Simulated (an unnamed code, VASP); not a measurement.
# One calculation of CsLiIr, two programs

```xyz
6
Lattice="4.2056 0.0000 0.0000 0.0000 4.2056 0.0000 0.0000 0.0000 7.2558" Properties=species:S:1:pos:R:3 pbc="T T T"
Cs    2.1028    0.0000    4.7018
Cs    0.0000    2.1028    2.5540
Li    2.1028    0.0000    1.6725
Li    0.0000    2.1028    5.5833
Ir    0.0000    0.0000    0.0000
Ir    2.1028    2.1028    0.0000
```

Alike in both runs: task relaxation of cell and atoms; functional PBE; k mesh 4 × 4 × 4; occupations gaussian, width 0.1 eV; no spin polarisation.

```csv
,VASP,unnamed code
version,VASP 6.6.1,unnamed code
potentials or method,"VASP PAW PBE potentials, release 64 (Cs_sv, Li_sv, Ir), cutoff 750 eV","scalar-relativistic, plane waves, PAW"
valence electrons in the cell,42,58
```

```tsv
	VASP	unnamed code	unnamed code less VASP
gap on the k mesh at the Fermi level, each at its own relaxed structure (eV)	none	none	-
relaxed volume (Å³/atom)	28.32	29.87	+1.550
relaxed length of the cell vector where the two differ most in proportion (Å)	10.609	11.360	+0.7513
```

A gap of «none» marks a metal or a gap that the smearing closes. One of these differences is far larger than is usual between the two programs; its cause wasn't traced. VASP's potentials hold 42 valence electrons a cell and the unnamed code's 58, so a difference there can come from the potentials and not from the codes.

The k mesh is coarse, so the values compare programs but aren't converged. Spin-orbit coupling is off throughout. Noted on VASP's run: the volume moved by over 15 %.

Run times:

|  | VASP | unnamed code |
| --- | --- | --- |
| wall time | not given | 186 s |
| run on | 1 core | 1 thread |
| processor | AMD EPYC 9R45 (Zen 5) | Arm Neoverse V2 |
| launch command | `mpirun -np 1 vasp_std > vasp.out` | `dft run input.yaml --threads 1 --pin off --max-ram 2560MiB --backend cpu --events-out ev --progress --plain --runs-dir out` |

Each run was timed once on a host shared with other jobs, which can slow it. The unnamed code's time covers its whole relaxation, of 24 steps. The unnamed code was a development build. These times show the scale of the cost.
